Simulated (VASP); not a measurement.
Write the native input for VASP 6.6.1 that does the following.

| Property | Result |
| --- | --- |
| Task | single point |
| Functional | LDA |
| Potentials or basis | VASP PAW LDA potentials, release 64 (Cr_pv) |
| Cutoff | 500 eV |
| k mesh | 10 × 10 × 10 |
| Occupations | fermi-dirac, width 0.05 eV |
| Spin | collinear spin, antiferromagnetic start |
| Starting moments | [-3.0, 3.0] μB |
| Dipole correction | no |
| Further INCAR settings | ALGO = Normal; EDIFF = 1e-06; NBANDS = 23 |

The structure of Cr lies in POSCAR:

```
Cr
1.0
    2.9688993551      0.0000000000      0.0000000000
    0.0000000000      2.9688993551      0.0000000000
    0.0000000000      0.0000000000      2.9688993551
Cr
2
Direct
    0.0000000000      0.0000000000      0.0000000000
    0.5000000000      0.5000000000      0.5000000000
```

One way to write it, as run:

INCAR

```
ALGO = Normal ; EDIFF = 1E-6
ENCUT = 500 ; GGA = CA
GGA_COMPAT = False ; ISIF = 2
ISMEAR = -1 ; ISPIN = 2
LASPH = True ; LCHARG = True
LELF = True ; LMAXMIX = 4
LORBIT = 11 ; LREAL = False
LVHAR = True ; LWAVE = False
MAGMOM = -3 3 ; NBANDS = 23
NELM = 200 ; PREC = Accurate
SIGMA = 0.05
```

KPOINTS

```
k-points
0
Gamma
  10 10 10
```

Potentials or basis: VASP PAW LDA potentials, release 64 (Cr_pv).

Launch:

```console
$ cat potpaw_LDA.64/Cr_pv/POTCAR > POTCAR
$ mpirun -np 1 vasp_std > vasp.out
```

It gave:

```json
{
  "Pressure": "-33.6 GPa",
  "Band gap on the k mesh": "zero (filled and empty bands overlap)",
  "Net moment": "0.00 μB per cell",
  "Site moments": "Cr -1.12, +1.12 μB",
  "Valence electrons inside the program's atomic spheres": "Cr 10.83"
}
```

Caveat: the cell stands under tension; an empty level that is flat over the whole mesh can mark a ghost state of the potentials, or a narrow d or f band; the antiferromagnetic order is the one typed at the start, and another may lie lower.

It took 75 s on 1 thread of Intel(R) Xeon(R) Processor (Emerald Rapids), on a shared host, peak memory 0.16 GiB.
